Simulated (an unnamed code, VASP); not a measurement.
## One calculation of Hg, two programs

```
Hg
1.0
     3.41146    0.00000    0.00000
    -1.70573    2.95441    0.00000
     0.00000    0.00000   10.91797
Hg
4
Direct
  0.00000 0.00000 0.00000
  0.00000 0.00000 0.50000
  0.33333 0.66667 0.25000
  0.66667 0.33333 0.75000
```

Alike in both runs: task single point; functional r2SCAN; k mesh 12 × 12 × 4; occupations fermi-dirac, width 0.1 eV; no spin polarisation.

|  | VASP | unnamed code |
| --- | --- | --- |
| version | VASP 6.6.1 | unnamed code |
| potentials or method | VASP PAW PBE potentials, release 64 (Hg) | plane waves (500 eV) with PAW, scalar-relativistic |
| plane-wave cutoff (eV) | 520 | 500 |
| valence electrons in the cell | 48 | 80 |

|  | VASP | unnamed code | unnamed code less VASP |
| --- | --- | --- | --- |
| pressure (GPa) | 0.3 | 0.1 | -0.19 |
| traceless stress, the component that is largest in VASP (GPa) | -0.07 | -0.08 | -0.013 |

VASP's potentials were made for PBE, not for r2SCAN. The functional is the same, so the differences come from potentials, cutoffs and numerics. VASP's potentials hold 48 valence electrons a cell and the unnamed code's 80, so a difference there can come from the potentials and not from the codes.

Neither program's run includes spin-orbit coupling.

Cost of the runs:

- unnamed code: 43 s of wall time on 1 thread of an Intel Xeon Platinum 8259CL (Skylake/Cascade Lake), started by `dft run input.yaml --threads 1 --pin off --max-ram 3584MiB --backend cpu --events-out ev --progress --plain --runs-dir out`.

Each run was timed once on a shared host, so it is rough. A time includes anything else that the run computed. The unnamed code was a development build. These times show the scale of the cost.
